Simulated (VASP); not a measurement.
B3N: single point with PBE

Crystal: B3N.

```
CELL_PARAMETERS angstrom
4.33091 0.00000 0.00000
-2.16546 3.75068 0.00000
0.00000 0.00000 3.07931
ATOMIC_POSITIONS crystal
B 0.00000 0.74716 0.00000
B 0.25284 0.25284 0.00000
B 0.74716 0.00000 0.00000
B 0.25284 0.00000 0.50000
B 0.74716 0.74716 0.50000
B 0.00000 0.25284 0.50000
N 0.33333 0.66667 0.25000
N 0.66667 0.33333 0.75000
```

The cell was generated, and may not be a known phase.

```
Program                : VASP 6.6.1
Task                   : single point
Functional             : PBE
Potentials or basis    : VASP PAW PBE potentials, release 64 (B, N)
Cutoff                 : 600 eV
k mesh                 : 4 × 4 × 4
Occupations            : gaussian, width 0.2 eV
Spin                   : no spin polarisation
Dipole correction      : no
Further INCAR settings : ALGO = Normal; EDIFF = 1e-06; NBANDS = 24
```

| Quantity | Value |
| --- | --- |
| Pressure | -0.4 GPa |
| Largest force | 0.008 eV/Å |
| Band gap on the k mesh | zero (bands 14 and 15 overlap by 1.32 eV) |

Forces on the atoms (eV/Å):
```
B    0.004 -0.007  0.000
B    0.004  0.007  0.000
B   -0.008  0.000  0.000
B    0.008  0.000  0.000
B   -0.004 -0.007  0.000
B   -0.004  0.007  0.000
N    0.000  0.000  0.000
N    0.000  0.000  0.000
```

Stress tensor (GPa, compression positive):
```
-0.30  0.00  0.00
 0.00 -0.30  0.00
 0.00  0.00 -0.56
```

Levels at points of the mesh, in eV from the Fermi level:
| k point | band 10 | band 11 | band 12 | band 13 | band 14 | band 15 | band 16 | band 17 | band 18 | band 19 |
| --- | --- | --- | --- | --- | --- | --- | --- | --- | --- | --- |
| (0.00, 0.00, 0.00) | -3.20 | -1.61 | -1.61 | -0.65 | -0.65 | -0.50 | 1.37 | 3.48 | 3.48 | 4.70 |
| (0.50, 0.00, 0.00) | -4.47 | -2.89 | -2.79 | -2.68 | -1.05 | -0.61 | 1.43 | 2.83 | 3.79 | 4.58 |
| (0.00, 0.00, 0.50) | -6.94 | -6.34 | -6.34 | -3.68 | -3.68 | 4.41 | 4.41 | 5.00 | 5.00 | 7.50 |
| (0.50, 0.00, 0.50) | -4.98 | -3.29 | -3.29 | -1.04 | -1.04 | 0.90 | 0.90 | 3.61 | 3.61 | 6.29 |

It took 19 s on 1 thread of Intel Xeon 8481C (shared host), peak memory 0.17 GiB.

Caveat: the k points lie up to 0.51 Å⁻¹ apart, too coarse for converged energies and pressures of a metal.
